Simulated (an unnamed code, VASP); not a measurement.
**GaBiO2 in VASP and in the unnamed code**

```
Ga Bi O
1.0
    -2.76095    1.59332    0.02113
    -2.76095   -4.77995    0.02113
    -1.78437    0.00000    6.82665
Ga Bi O
2 2 4
Direct
  0.00000 0.00000 0.00000
  0.50000 0.50000 0.00000
  0.25000 0.75000 0.50000
  0.75000 0.25000 0.50000
  0.42758 0.80919 0.14497
  0.92758 0.30919 0.14497
  0.07242 0.69081 0.85503
  0.57242 0.19081 0.85503
```

Alike in both runs: task single point; functional PBE; k mesh 8 × 4 × 4; occupations gaussian, width 0.2 eV; no spin polarisation.

```csv
,VASP,unnamed code
version,VASP 6.6.1,unnamed code
potentials or method,"VASP PAW PBE potentials, release 64 (Ga_d, Bi_d, O)","scalar-relativistic, plane waves, PAW"
plane-wave cutoff (eV),600,420
valence electrons in the cell,80,80
```

|  | VASP | unnamed code | unnamed code less VASP |
| --- | --- | --- | --- |
| gap on the k mesh at the Fermi level (eV) | none | none | - |
| pressure (GPa) | 0.0 | -0.3 | -0.21 |
| traceless stress, the component that is largest in VASP (GPa) | 0.77 | 0.77 | 0.000 |
| rms of the force components (eV/Å) | 0.017 | 0.002 | -0.0152 |

Atom by atom the forces differ by 0.018 eV/Å (rms over components). A gap of «none» marks a metal or a gap that the smearing closes. The functional is the same, so the differences come from potentials, cutoffs and numerics.

Spin-orbit coupling is off throughout.

Time and hardware:

|  | VASP | unnamed code |
| --- | --- | --- |
| wall time | not given | 23 s |
| run on | 1 core | 1 thread |
| processor | Intel Xeon 8259CL | AMD EPYC 7R43 (Zen 3) |
| launch command | `mpirun -np 1 vasp_std > vasp.out` | `dft run input.yaml --threads 1 --pin off --max-ram 2560MiB --backend cpu --events-out ev --progress --plain --runs-dir out` |

Each run was timed once on a host shared with other jobs, which can slow it. A run may also have computed things that aren't shown. The unnamed code was a development build.
